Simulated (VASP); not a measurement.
Here is a VASP 6.6.1 calculation.

INCAR

```
SYSTEM = VN2
PREC = Accurate ; ENCUT = 520
EDIFF = 1E-6 ; ISMEAR = 0
SIGMA = 0.15 ; LREAL = .FALSE.
LASPH = .TRUE. ; NELM = 80
ALGO = Normal ; ISIF = 2
LWAVE = .FALSE. ; LCHARG = .TRUE.
GGA = PS ; LELF = .TRUE.
LVHAR = .TRUE. ; NBANDS = 32
```

The input KPOINTS:

```
Automatic mesh
0
G
  16 16 16
  0 0 0
```

POSCAR

```
VN2
1.0
   -2.2368387356      2.2368387356      2.4552814615
    2.2368387356     -2.2368387356      2.4552814615
    2.2368387356      2.2368387356     -2.4552814615
V N
2 4
Direct
    0.2500000000      0.2500000000      0.0000000000
    0.7500000000      0.7500000000      0.0000000000
    0.1142608421      0.6142608421      0.7285216842
    0.6142608421      0.8857391579      0.5000000000
    0.8857391579      0.3857391579      0.2714783159
    0.3857391579      0.1142608421      0.5000000000
```

Potentials or basis: VASP PAW PBE potentials, release 64 (V_sv, N).

The run is started by

```bash
$ cat potpaw_PBE.64/V_sv/POTCAR potpaw_PBE.64/N/POTCAR > POTCAR
$ mpirun -np 1 vasp_std > vasp.out
```

Question: Estimate the largest force.

Answer: 0.680 eV/Å.

Question: Predict the band gap on the k mesh.

Answer: Zero (bands 23 and 24 overlap by 0.44 eV).

Stress tensor (GPa, compression positive):
```
-39.02   0.00   0.00
  0.00 -39.02   0.00
  0.00   0.00  -9.39
```

Caveat: the cell differs from its parent crystal (strain +0.050 along x and y, +0.000 along z); the cell stands under tension; the PAW data sets were made with another functional, which shifts forces and pressure a little; the run has no spin polarisation.

Cost: the PBEsol single point behind this (6 atoms in its input) took 12 min on one MPI rank of Intel Xeon 8259CL. The host was shared with other jobs, which can slow a run.
